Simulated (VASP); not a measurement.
# Na2S (Pnma) in VASP: electric field gradients with PBE

Aim: the electric field gradients of Na2S with PBE.

Program: VASP 6.6.1. These are calculated values, not measurements. Logs are shortened: lines on timing, memory, paths and dates and some standing lists are left out, and cuts for length are marked.

### Step 1. The cell of the first run

Symmetry: Pnma, No. 62, orthorhombic system. The conventional cell has a = 6.707 Å, b = 4.120 Å, c = 8.025 Å, α = 90.00°, β = 90.00°, γ = 90.00°. Na (site symmetry m) has 4 S at 2.55 to 2.74 Å and 8 Na at 3.03 to 3.26 Å within 3.4 Å. Na (site symmetry m) has 5 S at 2.77 to 3.05 Å and 10 Na at 3.03 to 3.62 Å within 3.7 Å. Within 3.4 Å of S (site symmetry m) lie 9 Na at 2.55 to 3.05 Å.

### Step 2. Electric field gradients, PBE

Input file INCAR:

```
PREC = Accurate
ENCUT = 520
EDIFF = 1E-8
ISMEAR = -1
SIGMA = 0.02
LREAL = False
LASPH = True
NELM = 100
ALGO = Normal
ISIF = 2
LWAVE = False
LCHARG = False
GGA = PE
LEFG = True
NBANDS = 52
```

Input file KPOINTS:

```
regular mesh
0
Gamma
  4 7 4
```

Input file POSCAR:

```
Na2S
1.0
    6.7070000000      0.0000000000      0.0000000000
    0.0000000000      4.1200000000      0.0000000000
    0.0000000000      0.0000000000      8.0250000000
Na S
8 4
Direct
    0.1517000000      0.2500000000      0.5758000000
    0.3483000000      0.7500000000      0.0758000000
    0.6517000000      0.2500000000      0.9242000000
    0.8483000000      0.7500000000      0.4242000000
    0.0173000000      0.2500000000      0.1851000000
    0.4827000000      0.7500000000      0.6851000000
    0.5173000000      0.2500000000      0.3149000000
    0.9827000000      0.7500000000      0.8149000000
    0.2457000000      0.2500000000      0.8843000000
    0.2543000000      0.7500000000      0.3843000000
    0.7457000000      0.2500000000      0.6157000000
    0.7543000000      0.7500000000      0.1157000000
```

Potentials or basis: VASP PAW PBE potentials, release 64 (Na_pv, S).

Launch:

```sh
cat potpaw_PBE.64/Na_pv/POTCAR potpaw_PBE.64/S/POTCAR > POTCAR
mpirun -np 1 vasp_std > vasp.out
```

OUTCAR:

```text
PREC = Accurate
   ENCUT = 520
   EDIFF = 1E-8
   ISMEAR = -1
   LREAL = False
   LASPH = True
   NELM = 100
   ISIF = 2
   GGA = PE

 ion  position               nearest neighbor table
   1  0.152  0.250  0.576-   9 2.55  10 2.66  10 2.66  11 2.74
   2  0.348  0.750  0.076-  10 2.55   9 2.66   9 2.66  12 2.74
   3  0.652  0.250  0.924-  11 2.55  12 2.66  12 2.66   9 2.74
   4  0.848  0.750  0.424-  12 2.55  11 2.66  11 2.66  10 2.74
   5  0.017  0.250  0.185-  12 2.77  12 2.77
   6  0.483  0.750  0.685-  11 2.77  11 2.77
   7  0.517  0.250  0.315-  10 2.77  10 2.77
   8  0.983  0.750  0.815-   9 2.77   9 2.77
   9  0.246  0.250  0.884-   1 2.55   2 2.66   2 2.66   3 2.74   8 2.77   8 2.77
  10  0.254  0.750  0.384-   2 2.55   1 2.66   1 2.66   4 2.74   7 2.77   7 2.77
  11  0.746  0.250  0.616-   3 2.55   4 2.66   4 2.66   1 2.74   6 2.77   6 2.77
  12  0.754  0.750  0.116-   4 2.55   3 2.66   3 2.66   2 2.74   5 2.77   5 2.77

  LATTYP: Found a simple orthorhombic cell.
 ALAT       =     4.1200000000
 B/A-ratio  =     1.6279126214
 C/A-ratio  =     1.9478155340

  Lattice vectors:

 A1 = (   0.0000000000,  -4.1200000000,   0.0000000000)
 A2 = (   6.7070000000,   0.0000000000,   0.0000000000)
 A3 = (   0.0000000000,   0.0000000000,   8.0250000000)

Analysis of symmetry for initial positions (statically):
=====================================================================
 Subroutine PRICEL returns:
 Original cell was already a primitive cell.

 Routine SETGRP: Setting up the symmetry group for a
 simple orthorhombic supercell.

 Subroutine GETGRP returns: Found  8 space group operations
 (whereof  2 operations were pure point group operations)
 out of a pool of  8 trial point group operations.

The static configuration has the point symmetry S_2 .
 The point group associated with its full space group is D_2h.

Analysis of symmetry for dynamics (positions and initial velocities):
=====================================================================
 Subroutine PRICEL returns:
 Original cell was already a primitive cell.

 Routine SETGRP: Setting up the symmetry group for a
 simple orthorhombic supercell.

 Subroutine GETGRP returns: Found  8 space group operations
 (whereof  2 operations were pure point group operations)
 out of a pool of  8 trial point group operations.

The dynamic configuration has the point symmetry S_2 .
 The point group associated with its full space group is D_2h.

 Subroutine INISYM returns: Found  8 space group operations
 (whereof  2 operations are pure point group operations),
 and found     1 'primitive' translations

----------------------------------------------------------------------------------------

                                     Primitive cell

  volume of cell :     221.7535

  direct lattice vectors                    reciprocal lattice vectors
     6.707000000  0.000000000  0.000000000     0.149097957  0.000000000  0.000000000
     0.000000000  4.120000000  0.000000000     0.000000000  0.242718447  0.000000000
     0.000000000  0.000000000  8.025000000     0.000000000  0.000000000  0.124610592

  length of vectors
     6.707000000  4.120000000  8.025000000     0.149097957  0.242718447  0.124610592

  position of ions in fractional coordinates (direct lattice)
     0.151700000  0.250000000  0.575800000
     0.348300000  0.750000000  0.075800000
     0.651700000  0.250000000  0.924200000
     0.848300000  0.750000000  0.424200000
     0.017300000  0.250000000  0.185100000
     0.482700000  0.750000000  0.685100000
     0.517300000  0.250000000  0.314900000
     0.982700000  0.750000000  0.814900000
     0.245700000  0.250000000  0.884300000
     0.254300000  0.750000000  0.384300000
     0.745700000  0.250000000  0.615700000
     0.754300000  0.750000000  0.115700000

  ion indices of the primitive-cell ions
[... 107 lines left out ...]
  Fermi-wavevector in a.u.,A,eV,Ry     =   1.165417  2.202319 18.479385  1.358197
  Thomas-Fermi vector in A             =   2.301943
   LORBIT       =      0    0 simple, 1 ext, 2 COOP (PROOUT), +10 PAW based schemes
   GGA     = PE    functional components
   LHFCALC =     F    Hartree Fock is set to
   AEXX    =    0.0000 exact exchange contribution
   IVDW    =     0    specifies the selected vdW correction
   LEPSILON=     F    determine dielectric tensor
   LRPA    =     F    only Hartree local field effects (RPA)
 non-spin polarized calculation
  energy-cutoff  :      520.00
  volume of cell :      221.75
 maximum number of plane-waves:      6022
 NGX is ok and might be reduce to    50
   NGX = 25   NGY = 15   NGZ = 29

 number of electron      79.9999995 magnetization

 Free energy of the ion-electron system (eV)
  ---------------------------------------------------
  ext. energy  EPLUGINS =         0.00000000
  ---------------------------------------------------
  free energy    TOTEN  =       -38.63485482 eV

  energy without entropy =      -38.63485482  energy(sigma->0) =      -38.63485482

 E-fermi :   2.3419     XC(G=0):  -8.8790

 val. band max:        1.8464989049   @ k =   0.0000   0.0000   0.0000
 cond. band min:       4.5100594085   @ k =   0.0000   0.0000   0.0000
 fundamental gap:      2.6635605036
 Fermi energy:         2.3418514882

 k-point     1 :       0.0000    0.0000    0.0000
  band No.  band energies     occupation
      1     -20.8681      2.00000
      2     -20.8661      2.00000
      3     -20.8652      2.00000
      4     -20.8531      2.00000
      5     -20.8329      2.00000
      6     -20.8218      2.00000
[... 1309 lines left out ...]
     51       9.8105      0.00000
     52       9.8105      0.00000

 [... further k-points ...]

------------------------ aborting loop because EDIFF is reached ----------------------------------------

  FORCE on cell =-STRESS in cart. coord.  units (eV):
  Direction    XX          YY          ZZ          XY          YZ          ZX
  --------------------------------------------------------------------------------------
  -------------------------------------------------------------------------------------
  Total        8.1525316      8.8824568     10.2166298      0.0000000      0.0000000      0.0000000
  in kB       58.9023351     64.1760707     73.8155187      0.0000000      0.0000000      0.0000000
  external PRESSURE =      65.6313082 kB  Pullay stress =       0.0000000 kB

 VOLUME and BASIS-vectors are now :
 -----------------------------------------------------------------------------
  energy-cutoff  :      520.00
  volume of cell :      221.75
      direct lattice vectors                 reciprocal lattice vectors
     6.707000000  0.000000000  0.000000000     0.149097957  0.000000000  0.000000000
     0.000000000  4.120000000  0.000000000     0.000000000  0.242718447  0.000000000
     0.000000000  0.000000000  8.025000000     0.000000000  0.000000000  0.124610592

 POSITION                                       TOTAL-FORCE (eV/Angst)
 -----------------------------------------------------------------------------------
      1.01745      1.03000      4.62080         0.017273     -0.000000     -0.301187
      2.33605      3.09000      0.60830        -0.017273     -0.000000     -0.301187
      4.37095      1.03000      7.41670         0.017273      0.000000      0.301187
      5.68955      3.09000      3.40420        -0.017273      0.000000      0.301187
      0.11603      1.03000      1.48543         0.204654      0.000000     -0.153100
      3.23747      3.09000      5.49793        -0.204654      0.000000     -0.153100
      3.46953      1.03000      2.52707         0.204654      0.000000      0.153100
      6.59097      3.09000      6.53957        -0.204654      0.000000      0.153100
      1.64791      1.03000      7.09651         0.259859      0.000000      0.341710
      1.70559      3.09000      3.08401        -0.259859      0.000000      0.341710
      5.00141      1.03000      4.94099         0.259859     -0.000000     -0.341710
      5.05909      3.09000      0.92849        -0.259859      0.000000     -0.341710
 -----------------------------------------------------------------------------------
    total drift:                               -0.000000     -0.000000     -0.000000

  FREE ENERGIE OF THE ION-ELECTRON SYSTEM (eV)
  ---------------------------------------------------
  free  energy   TOTEN  =       -38.6348548155 eV

  energy  without entropy=      -38.6348548155  energy(sigma->0) =      -38.63485482

 Electric field gradients (V/A^2)
---------------------------------------------------------------------
 ion       V_xx      V_yy      V_zz      V_xy      V_xz      V_yz
---------------------------------------------------------------------
   1       6.362     4.197   -10.559    -0.000     1.709     0.000
   2       6.362     4.197   -10.559    -0.000    -1.709     0.000
   3       6.362     4.197   -10.559    -0.000    -1.709     0.000
   4       6.362     4.197   -10.559     0.000     1.709    -0.000
   5      -1.403    -5.811     7.214    -0.000    -4.224    -0.000
   6      -1.403    -5.811     7.214    -0.000     4.224    -0.000
   7      -1.403    -5.811     7.214    -0.000     4.224     0.000
   8      -1.403    -5.811     7.214     0.000    -4.224    -0.000
   9      -4.372     0.171     4.201     0.000    -2.264    -0.000
  10      -4.372     0.171     4.201    -0.000     2.264    -0.000
  11      -4.372     0.171     4.201     0.000     2.264    -0.000
  12      -4.372     0.171     4.201     0.000    -2.264     0.000
---------------------------------------------------------------------

 Electric field gradients after diagonalization (V/A^2)
 (convention: |V_zz| > |V_xx| > |V_yy|)
----------------------------------------------------------------------
 ion       V_xx      V_yy      V_zz     asymmetry (V_yy - V_xx)/ V_zz
----------------------------------------------------------------------
   1       6.533     4.197   -10.730       0.218
   2       6.533     4.197   -10.730       0.218
   3       6.533     4.197   -10.730       0.218
   4       6.533     4.197   -10.730       0.218
   5      -5.811    -3.128     8.939       0.300
   6      -5.811    -3.128     8.939       0.300
   7      -5.811    -3.128     8.939       0.300
   8      -5.811    -3.128     8.939       0.300
   9       4.763     0.171    -4.934       0.931
  10       4.763     0.171    -4.934       0.931
  11       4.763     0.171    -4.934       0.931
  12       4.763     0.171    -4.934       0.931
----------------------------------------------------------------------

           NMR quadrupolar parameters

 Cq : quadrupolar parameter    Cq=e*Q*V_zz/h
 eta: asymmetry parameters     (V_yy - V_xx)/ V_zz
 Q  : nuclear electric quadrupole moment in mb (millibarn)
----------------------------------------------------------------------
 ion       Cq(MHz)       eta       Q (mb)
----------------------------------------------------------------------
   1      -0.026       0.218       1.000
   2      -0.026       0.218       1.000
   3      -0.026       0.218       1.000
   4      -0.026       0.218       1.000
   5       0.022       0.300       1.000
   6       0.022       0.300       1.000
   7       0.022       0.300       1.000
   8       0.022       0.300       1.000
   9      -0.012       0.931       1.000
  10      -0.012       0.931       1.000
  11      -0.012       0.931       1.000
  12      -0.012       0.931       1.000
----------------------------------------------------------------------
```

Run time: 9.4 min. Hardware: 1 thread of Intel Xeon Platinum 8259CL at 2.50GHz (Skylake/Cascade Lake), shared host; peak memory 0.47 GiB.

Results:

* Free energy: -38.6349 eV
* Pressure: 6.6 GPa
* Largest force: 0.429 eV/Å
* Band gap on the k mesh: 2.66 eV
* Largest electric field gradient by atom: Na -10.7, +8.9 (each value once); S -4.9 V/Å²

Forces in eV/Å, atoms in the order of the input:
```
Na   0.017  0.000 -0.301
Na  -0.017  0.000 -0.301
Na   0.017  0.000  0.301
Na  -0.017  0.000  0.301
Na   0.205  0.000 -0.153
Na  -0.205  0.000 -0.153
Na   0.205  0.000  0.153
Na  -0.205  0.000  0.153
S    0.260  0.000  0.342
S   -0.260  0.000  0.342
S    0.260  0.000 -0.342
S   -0.260  0.000 -0.342
```

Stress tensor (GPa, compression positive):
```
5.89 0.00 0.00
0.00 6.42 0.00
0.00 0.00 7.38
```

Electric field gradients, principal values (V/Å²):
```
atom   least  middle  greatest (by size)
1 Na   4.197   6.533             -10.730
2 Na   4.197   6.533             -10.730
3 Na   4.197   6.533             -10.730
4 Na   4.197   6.533             -10.730
5 Na  -3.128  -5.811               8.939
6 Na  -3.128  -5.811               8.939
7 Na  -3.128  -5.811               8.939
8 Na  -3.128  -5.811               8.939
 9 S   0.171   4.763              -4.934
10 S   0.171   4.763              -4.934
11 S   0.171   4.763              -4.934
12 S   0.171   4.763              -4.934
```

Caveat: the cell stands under pressure; without QUAD_EFG the Cq values of the log hold for a quadrupole moment of 1 mb, not for the nuclei; an odd mesh through Γ misses points on the zone boundary, where band edges can lie.
